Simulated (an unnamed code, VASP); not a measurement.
# Two plane-wave programs on CuNiAu

```
Cu Ni Au
1.0
     2.74582    0.00000    0.00000
    -1.37291    2.37795    0.00000
     0.00000    0.00000    6.34098
Cu Ni Au
1 1 1
Cartesian
  0.0000 0.0000 2.2252
  1.3729 0.7927 4.1294
  0.0000 1.5853 6.3274
```

Alike in both runs: task single point; functional PBE; k mesh 6 × 6 × 2; occupations gaussian, width 0.1 eV; no spin polarisation.

```csv
,VASP,unnamed code
version,VASP 6.6.1,unnamed code
potentials or method,"VASP PAW PBE potentials, release 64 (Cu, Ni, Au), cutoff 600 eV","scalar-relativistic, plane waves, PAW"
valence electrons in the cell,32,56
```

|  | VASP | unnamed code | unnamed code less VASP |
| --- | --- | --- | --- |
| gap on the k mesh at the Fermi level (eV) | none | none | - |
| rms of the force components (eV/Å) | 0.025 | 0.021 | -0.0041 |

Atom by atom the forces differ by 0.007 eV/Å (rms over components). A gap of «none» marks a metal or a gap that the smearing closes. The functional is the same, so the differences come from potentials, cutoffs and numerics. VASP's potentials hold 32 valence electrons a cell and the unnamed code's 56, so a difference there can come from the potentials and not from the codes.

The k mesh is coarse, so the values compare programs but aren't converged. Neither program's run includes spin-orbit coupling.

How long it took:

|  | VASP | unnamed code |
| --- | --- | --- |
| wall time | not given | 4.9 s |
| run on | 1 core | 1 thread |
| processor | AMD EPYC 7R43 (Zen 3) | not recorded |
| launch command | `mpirun -np 1 vasp_std > vasp.out` | `dft run input.yaml --threads 1 --pin off --max-ram 1331MiB --backend cpu --events-out ev --progress --plain --runs-dir out` |

Each run was timed once on a shared host, so it is rough. A run may also have computed things that aren't shown. The unnamed code was a development build.
